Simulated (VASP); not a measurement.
Input of a VASP 6.6.1 run:

Contents of INCAR:

```
SYSTEM = NaI
  PREC = Accurate
  ENCUT = 500
  EDIFF = 1E-8
  ISMEAR = 0
  SIGMA = 0.01
  LREAL = .False.
  LASPH = .True.
  NELM = 120
  ALGO = Normal
  ISIF = 2
  LWAVE = .False.
  LCHARG = .False.
  IBRION = 8
  NSW = 1
  LEPSILON = .True.
  GGA_COMPAT = .False.
```

KPOINTS

```
regular mesh
0
Gamma
  6 6 6
  0 0 0
```

The input POSCAR:

```
NaI
1.0
    0.0000000000      3.1301352097      3.1301352097
    3.1301352097      0.0000000000      3.1301352097
    3.1301352097      3.1301352097      0.0000000000
Na I
1 1
Direct
    0.0000000000      0.0000000000      0.0000000000
    0.5000000000      0.5000000000      0.5000000000
```

Potentials or basis: VASP PAW LDA potentials, release 64 (Na_pv, I).

Launch:

```bash
$ cat potpaw_LDA.64/Na_pv/POTCAR potpaw_LDA.64/I/POTCAR > POTCAR
$ mpirun -np 1 vasp_std > vasp.out
```

Question: Predict the electronic dielectric tensor (diagonal).

Answer: 3.65.

Question: What does it give for the Born charges (mean of the diagonal)?

Answer: Na +1.17; I -1.17 e.

Question: What does it give for the highest phonon frequency at Γ, LO-TO splitting left out?

Answer: 132 cm⁻¹.

Electronic dielectric tensor:
```
3.65 0.00 0.00
0.00 3.65 0.00
0.00 0.00 3.65
```

Run time: the LDA phonon run behind this took 1.8 min of wall time on one MPI rank of Intel Xeon 8481C. The host was shared with other jobs, which can slow a run.
